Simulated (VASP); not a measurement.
# Al3Ni (Pnma) in VASP: single point with r2SCAN

Aim: the single point of Al3Ni with r2SCAN.

Everything below comes from runs of VASP 6.6.1. Logs are shortened: lines on timing, memory, paths and dates and some standing lists are left out, and cuts for length are marked.

## Step 1: The cell of the first run

It takes space group Pnma (No. 62, orthorhombic). Conventional cell: a = 6.597 Å, b = 7.308 Å, c = 4.751 Å, α = 90.00°, β = 90.00°, γ = 90.00°. Al (site symmetry m) has 3 Ni at 2.43 to 2.67 Å and 10 Al at 2.78 to 3.15 Å within 3.2 Å. Within 3.2 Å of Al (site symmetry 1) lie 3 Ni at 2.43 to 2.46 Å and 9 Al at 2.71 to 3.15 Å. Ni (site symmetry m) has 9 Al at 2.43 to 2.67 Å within 3.2 Å.

## Step 2: Single point, r2SCAN

Contents of POSCAR:

```
Al3Ni
1.0
    6.5967558700      0.0000000000      0.0000000000
    0.0000000000      7.3077499550      0.0000000000
    0.0000000000      0.0000000000      4.7514759941
Al Ni
12 4
Direct
    0.0099571887      0.2500000000      0.9157740836
    0.1706653670      0.4430187255      0.3668853238
    0.1706653670      0.0569812745      0.3668853238
    0.3293346330      0.5569812745      0.8668853238
    0.6706653670      0.4430187255      0.1331146762
    0.8293346330      0.9430187255      0.6331146762
    0.6706653670      0.0569812745      0.1331146762
    0.8293346330      0.5569812745      0.6331146762
    0.3293346330      0.9430187255      0.8668853238
    0.5099571887      0.2500000000      0.5842259164
    0.9900428113      0.7500000000      0.0842259164
    0.4900428113      0.7500000000      0.4157740836
    0.8702174462      0.2500000000      0.4431693931
    0.3702174462      0.2500000000      0.0568306069
    0.1297825538      0.7500000000      0.5568306069
    0.6297825538      0.7500000000      0.9431693931
```

Contents of INCAR.step1:

```
ALGO = Normal ; EDIFF = 1E-5
ENCUT = 660 ; GGA = PE
GGA_COMPAT = False ; ISMEAR = 0
KPAR = 4 ; LASPH = True
LCHARG = False ; LREAL = False
LWAVE = True ; NBANDS = 52
NELM = 120 ; PREC = Accurate
SIGMA = 0.1
```

Contents of INCAR.step2:

```
ALGO = Normal ; EDIFF = 1E-6
ENCUT = 660 ; GGA_COMPAT = False
ISIF = 2 ; ISMEAR = 0
ISTART = 1 ; KPAR = 4
LASPH = True ; LCHARG = False
LMIXTAU = True ; LREAL = False
LWAVE = False ; METAGGA = R2SCAN
NBANDS = 52 ; NELM = 120
PREC = Accurate ; SIGMA = 0.1
```

Contents of KPOINTS:

```
k-points
0
Gamma
  6 6 8
```

Potentials or basis: VASP PAW PBE potentials, release 64 (Al, Ni).

The run is started by

```sh
cat potpaw_PBE.64/Al/POTCAR potpaw_PBE.64/Ni/POTCAR > POTCAR
cp INCAR.step1 INCAR
mpirun -np 4 vasp_std > vasp.out
cp INCAR.step2 INCAR
mpirun -np 4 vasp_std > vasp.out
```

OUTCAR:

```text
EDIFF = 1E-6
   ENCUT = 660
   ISIF = 2
   ISMEAR = 0
   ISTART = 1
   LASPH = True
   LREAL = False
   METAGGA = R2SCAN
   NELM = 120
   PREC = Accurate

 ion  position               nearest neighbor table
   1  0.010  0.250  0.916-  13 2.43  14 2.47  13 2.67   2 2.78   3 2.78   5 2.84   7 2.84   6 2.87
                             8 2.87   4 3.09   9 3.09   2 3.15   3 3.15
   2  0.171  0.443  0.367-  14 2.43  15 2.43  13 2.46   8 2.71   4 2.73   4 2.73   1 2.78   3 2.82
                            10 2.84  11 2.87  12 3.09   1 3.15
   3  0.171  0.057  0.367-  14 2.43  15 2.43  13 2.46   6 2.71   9 2.73   9 2.73   1 2.78   2 2.82
                            10 2.84  11 2.87  12 3.09   1 3.15
   4  0.329  0.557  0.867-  15 2.43  14 2.43  16 2.46   5 2.71   2 2.73   2 2.73  12 2.78   9 2.82
                            11 2.84  10 2.87   1 3.09  12 3.15
   5  0.671  0.443  0.133-  13 2.43  16 2.43  14 2.46   4 2.71   8 2.73   8 2.73  10 2.78   7 2.82
                             1 2.84  12 2.87  11 3.09  10 3.15
   6  0.829  0.943  0.633-  16 2.43  13 2.43  15 2.46   3 2.71   7 2.73   7 2.73  11 2.78   8 2.82
                            12 2.84   1 2.87  10 3.09  11 3.15
   7  0.671  0.057  0.133-  13 2.43  16 2.43  14 2.46   9 2.71   6 2.73   6 2.73  10 2.78   5 2.82
                             1 2.84  12 2.87  11 3.09  10 3.15
   8  0.829  0.557  0.633-  16 2.43  13 2.43  15 2.46   2 2.71   5 2.73   5 2.73  11 2.78   6 2.82
                            12 2.84   1 2.87  10 3.09  11 3.15
   9  0.329  0.943  0.867-  15 2.43  14 2.43  16 2.46   7 2.71   3 2.73   3 2.73  12 2.78   4 2.82
                            11 2.84  10 2.87   1 3.09  12 3.15
  10  0.510  0.250  0.584-  14 2.43  13 2.47  14 2.67   5 2.78   7 2.78   2 2.84   3 2.84   9 2.87
                             4 2.87   6 3.09   8 3.09   5 3.15   7 3.15
  11  0.990  0.750  0.084-  15 2.43  16 2.47  15 2.67   8 2.78   6 2.78   9 2.84   4 2.84   3 2.87
                             2 2.87   7 3.09   5 3.09   8 3.15   6 3.15
  12  0.490  0.750  0.416-  16 2.43  15 2.47  16 2.67   4 2.78   9 2.78   8 2.84   6 2.84   7 2.87
                             5 2.87   3 3.09   2 3.09   4 3.15   9 3.15
  13  0.870  0.250  0.443-   1 2.43   5 2.43   7 2.43   6 2.43   8 2.43   2 2.46   3 2.46  10 2.47
                             1 2.67
  14  0.370  0.250  0.057-  10 2.43   2 2.43   3 2.43   9 2.43   4 2.43   5 2.46   7 2.46   1 2.47
                            10 2.67
  15  0.130  0.750  0.557-  11 2.43   9 2.43   4 2.43   3 2.43   2 2.43   6 2.46   8 2.46  12 2.47
                            11 2.67
  16  0.630  0.750  0.943-  12 2.43   8 2.43   6 2.43   7 2.43   5 2.43   9 2.46   4 2.46  11 2.47
                            12 2.67

  LATTYP: Found a simple orthorhombic cell.
 ALAT       =     4.7514759941
 B/A-ratio  =     1.3883592968
 C/A-ratio  =     1.5379957647

  Lattice vectors:

 A1 = (   0.0000000000,   0.0000000000,   4.7514759941)
 A2 = (   6.5967558700,   0.0000000000,   0.0000000000)
 A3 = (   0.0000000000,   7.3077499550,   0.0000000000)

Analysis of symmetry for initial positions (statically):
=====================================================================
 Subroutine PRICEL returns:
 Original cell was already a primitive cell.

 Routine SETGRP: Setting up the symmetry group for a
 simple orthorhombic supercell.

 Subroutine GETGRP returns: Found  8 space group operations
 (whereof  2 operations were pure point group operations)
 out of a pool of  8 trial point group operations.

The static configuration has the point symmetry S_2 .
 The point group associated with its full space group is D_2h.

Analysis of symmetry for dynamics (positions and initial velocities):
=====================================================================
 Subroutine PRICEL returns:
 Original cell was already a primitive cell.

 Routine SETGRP: Setting up the symmetry group for a
 simple orthorhombic supercell.

 Subroutine GETGRP returns: Found  8 space group operations
 (whereof  2 operations were pure point group operations)
 out of a pool of  8 trial point group operations.

The dynamic configuration has the point symmetry S_2 .
 The point group associated with its full space group is D_2h.

 Subroutine INISYM returns: Found  8 space group operations
 (whereof  2 operations are pure point group operations),
 and found     1 'primitive' translations

----------------------------------------------------------------------------------------

                                     Primitive cell

[... 54 lines left out ...]

 Generating k-lattice:

  Cartesian coordinates                     Fractional coordinates (reciprocal lattice)
     0.025264944  0.000000000  0.000000000     0.166666667  0.000000000  0.000000000
     0.000000000  0.022806838  0.000000000     0.000000000  0.166666667  0.000000000
     0.000000000  0.000000000  0.026307615     0.000000000  0.000000000  0.125000000

  Length of vectors
     0.025264944  0.022806838  0.026307615

  Shift w.r.t. Gamma in fractional coordinates (k-lattice)
     0.000000000  0.000000000  0.000000000

 Subroutine IBZKPT returns following result:
 ===========================================

 Found     80 irreducible k-points:

 Following reciprocal coordinates:
            Coordinates               Weight
  0.000000  0.000000  0.000000      1.000000
  0.166667  0.000000  0.000000      2.000000
  0.333333  0.000000  0.000000      2.000000
  0.500000  0.000000  0.000000      1.000000
  0.000000  0.166667  0.000000      2.000000
  0.166667  0.166667  0.000000      4.000000
[... 16 lines left out ...]
  0.333333  0.166667  0.125000      8.000000
  0.500000  0.166667  0.125000      4.000000
 [... further k-points ...]
   k-points           NKPTS =     80   k-points in BZ     NKDIM =     80   number of bands    NBANDS=     52
   number of dos      NEDOS =    301   number of ions     NIONS =     16
   total plane-waves  NPLWV = 143360
   dimension x,y,z NGX =    56 NGY =   64 NGZ =   40
   dimension x,y,z NGXF=   112 NGYF=  128 NGZF=   80
   ions per type =              12   4
   NGX,Y,Z   is equivalent  to a cutoff of  14.11, 14.56, 14.00 a.u.
   NGXF,Y,Z  is equivalent  to a cutoff of  28.23, 29.12, 27.99 a.u.
 SYSTEM =  unknown system
   PREC   = accura    normal or accurate (medium, high low for compatibility)
   ISTART =      1    job   : 0-new  1-cont  2-samecut
   ICHARG =      0    charge: 1-file 2-atom 10-const
   ISPIN  =      1    spin polarized calculation?
   LNONCOLLINEAR =      F non collinear calculations
   LSORBIT =      F    spin-orbit coupling
   LASPH  =      T    aspherical Exc in radial PAW
   ENCUT  =  660.0 eV  48.51 Ry    6.96 a.u.  13.82 15.31  9.95*2*pi/ulx,y,z
   NELM   =    120;   NELMIN=  2; NELMDL=  0     # of ELM steps
   EDIFF  = 0.1E-05   stopping-criterion for ELM
   LREAL  =      F    real-space projection
   EDIFFG = 0.1E-04   stopping-criterion for IOM
   NSW    =      0    number of steps for IOM
   IBRION =     -1    ionic relax: 0-MD 1-quasi-New 2-CG
   NFREE  =      0    steps in history (QN), initial steepest desc. (CG)
   ISIF   =      2    stress and relaxation
   ISYM   =      2    0-nonsym 1-usesym 2-fastsym
   POTIM  = 0.5000    time-step for ionic-motion
   TEBEG  =    0.0;   TEEND  =   0.0 temperature during run
   PSTRESS=    0.0 pullay stress
   NELECT =      76.0000    total number of electrons
   NUPDOWN=      -1.0000    fix difference up-down
   EMIN   =  10.00;   EMAX   =-10.00  energy-range for DOS
   EFERMI =   0.00;   METHOD = LEGACY
   ISMEAR =     0;   SIGMA  =   0.10  broadening in eV -4-tet -1-fermi 0-gaus
   EFERMI_NEDOS =   21; number of points for ismear=-14 and -15
   IALGO  =     38    algorithm
   IMIX   =      4    mixing-type and parameters
     AMIX     =   0.40;   BMIX     =  1.00
     AMIX_MAG =   1.60;   BMIX_MAG =  1.00
  volume/ion in A,a.u.               =      14.32        96.61
  Fermi-wavevector in a.u.,A,eV,Ry     =   1.133353  2.141726 17.476530  1.284489
  Thomas-Fermi vector in A             =   2.270055
   LORBIT       =      0    0 simple, 1 ext, 2 COOP (PROOUT), +10 PAW based schemes
   METAGGA = R2SCAN    functional components
   LHFCALC =     F    Hartree Fock is set to
   AEXX    =    0.0000 exact exchange contribution
   IVDW    =     0    specifies the selected vdW correction
   LEPSILON=     F    determine dielectric tensor
   LRPA    =     F    only Hartree local field effects (RPA)
 non-spin polarized calculation
 Gauss-broadening in eV      SIGMA  =   0.10
  energy-cutoff  :      660.00
  volume of cell :      229.06
 maximum number of plane-waves:      8856
 NGX is ok and might be reduce to    56
   NGX = 27   NGY = 31   NGZ = 19

 number of electron      76.0000034 magnetization

 Free energy of the ion-electron system (eV)
  ---------------------------------------------------
  ext. energy  EPLUGINS =         0.00000000
  ---------------------------------------------------
  free energy    TOTEN  =      -135.33457986 eV

  energy without entropy =     -135.31766665  energy(sigma->0) =     -135.32612325

 E-fermi :   8.6700     XC(G=0): -11.7262

 val. band max:        8.6321394042   @ k =   0.1667   0.1667   0.3750
 cond. band min:       8.6850256735   @ k =   0.5000   0.0000   0.2500
 fundamental gap:      0.0528862692
 Fermi energy:         8.6700359415

 k-point     1 :       0.0000    0.0000    0.0000
  band No.  band energies     occupation
      1      -3.0205      2.00000
      2      -0.1678      2.00000
      3      -0.0738      2.00000
      4       0.4522      2.00000
      5       0.5754      2.00000
      6       2.9344      2.00000
[... 1261 lines left out ...]
     49      12.4952      0.00000
     50      12.4952      0.00000

 [... further k-points ...]

 [bands above 50 left out]

------------------------ aborting loop because EDIFF is reached ----------------------------------------

  FORCE on cell =-STRESS in cart. coord.  units (eV):
  Direction    XX          YY          ZZ          XY          YZ          ZX
  --------------------------------------------------------------------------------------
  -------------------------------------------------------------------------------------
  Total       -0.4751943     -0.3823871     -0.4082035      0.0000000      0.0000000      0.0000000
  in kB       -3.3238330     -2.6746763     -2.8552534      0.0000000      0.0000000      0.0000000
  external PRESSURE =      -2.9512542 kB  Pullay stress =       0.0000000 kB

 VOLUME and BASIS-vectors are now :
 -----------------------------------------------------------------------------
  energy-cutoff  :      660.00
  volume of cell :      229.06
      direct lattice vectors                 reciprocal lattice vectors
     6.596755870  0.000000000  0.000000000     0.151589663  0.000000000  0.000000000
     0.000000000  7.307749955  0.000000000     0.000000000  0.136841026  0.000000000
     0.000000000  0.000000000  4.751475994     0.000000000  0.000000000  0.210460918

 POSITION                                       TOTAL-FORCE (eV/Angst)
 -----------------------------------------------------------------------------------
      0.06569      1.82694      4.35128        -0.007487      0.000000     -0.006833
      1.12584      3.23747      1.74325         0.004151      0.005478      0.002187
      1.12584      0.41640      1.74325         0.004151     -0.005478      0.002187
      2.17254      4.07028      4.11898        -0.004151     -0.005478      0.002187
      4.42422      3.23747      0.63249         0.004151      0.005478     -0.002187
      5.47092      6.89135      3.00823        -0.004151      0.005478     -0.002187
[... 8 lines left out ...]
      0.85614      5.48081      2.64577        -0.005285      0.000000     -0.000370
      4.15452      5.48081      4.48145        -0.005285      0.000000      0.000370
 -----------------------------------------------------------------------------------
    total drift:                                0.000000     -0.000000      0.000000

  FREE ENERGIE OF THE ION-ELECTRON SYSTEM (eV)
  ---------------------------------------------------
  free  energy   TOTEN  =      -135.3345798628 eV

  energy  without entropy=     -135.3176666465  energy(sigma->0) =     -135.32612325
```

Wall time 32 min (4 MPI ranks of AMD EPYC 9755, shared host); peak memory 1.1 GiB.

What came out:

| Property | Result |
| --- | --- |
| Free energy | -135.3346 eV |
| Pressure | -0.3 GPa |
| Largest force | 0.010 eV/Å |
| Band gap on the k mesh | zero (bands 38 and 39 overlap by 1.93 eV) |

Forces in eV/Å, atoms in the order of the input:
```
Al  -0.007  0.000 -0.007
Al   0.004  0.005  0.002
Al   0.004 -0.005  0.002
Al  -0.004 -0.005  0.002
Al   0.004  0.005 -0.002
Al  -0.004  0.005 -0.002
Al   0.004 -0.005 -0.002
Al  -0.004 -0.005 -0.002
Al  -0.004  0.005  0.002
Al  -0.007  0.000  0.007
Al   0.007  0.000  0.007
Al   0.007  0.000 -0.007
Ni   0.005  0.000  0.000
Ni   0.005  0.000  0.000
Ni  -0.005  0.000  0.000
Ni  -0.005  0.000  0.000
```

Caveat: the PAW data sets were made with another functional, which shifts forces and pressure a little.

The gap in the log of VASP goes by the Fermi energy; the results here count the filled bands.